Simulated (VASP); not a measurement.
A run of VASP 6.6.1 is set up as follows.

File INCAR:

```
  PREC = Accurate
  ENCUT = 500
  EDIFF = 1E-6
  ISMEAR = 0
  SIGMA = 0.2
  LREAL = False
  LASPH = True
  NELM = 120
  ALGO = Normal
  ISIF = 2
  LWAVE = False
  LCHARG = True
  GGA = PE
  LELF = True
  LVHAR = True
  NBANDS = 61
  GGA_COMPAT = False
```

File KPOINTS:

```
regular mesh
0
Gamma
  3 3 3
```

Contents of POSCAR:

```
SiW7
1.0
    5.5218835281      0.0000000026      0.0000000000
   -2.7609417663      4.7820914108      0.0000000000
    0.0000000000      0.0000000000      4.8460247779
Si W
1 7
Direct
    0.0000000000      0.0000000000      0.0000000000
    0.4968371402     -0.0063257196      0.0000000000
    1.0063257196      0.5031628598      0.0000000000
    0.4968371402      0.5031628598      0.0000000000
    0.1648980074      0.8351019926      0.5000000000
    0.6702039851      0.8351019926      0.5000000000
    0.1648980074      0.3297960149      0.5000000000
    0.6666666667      0.3333333333      0.5000000000
```

Potentials or basis: VASP PAW PBE potentials, release 64 (Si, W_sv).

Launch:

```console
$ cat potpaw_PBE.64/Si/POTCAR potpaw_PBE.64/W_sv/POTCAR > POTCAR
$ mpirun -np 1 vasp_std > vasp.out
```

What does it give for the band gap on the k mesh?

Zero (bands 51 and 52 overlap by 0.98 eV).

What does it give for the largest force?

0.020 eV/Å.

Stress tensor (GPa, compression positive):
```
0.49 0.00 0.00
0.00 0.49 0.00
0.00 0.00 0.10
```

Caveat: the k points lie up to 0.44 Å⁻¹ apart, too coarse for converged energies and pressures of a metal; spin-orbit coupling is left out, which moves the levels of the heavy elements.

Cost: the PBE single point behind this (8 atoms in its input) took 94 s of wall time on one MPI rank of Intel Xeon 8481C. The host was shared, so the time is rough.
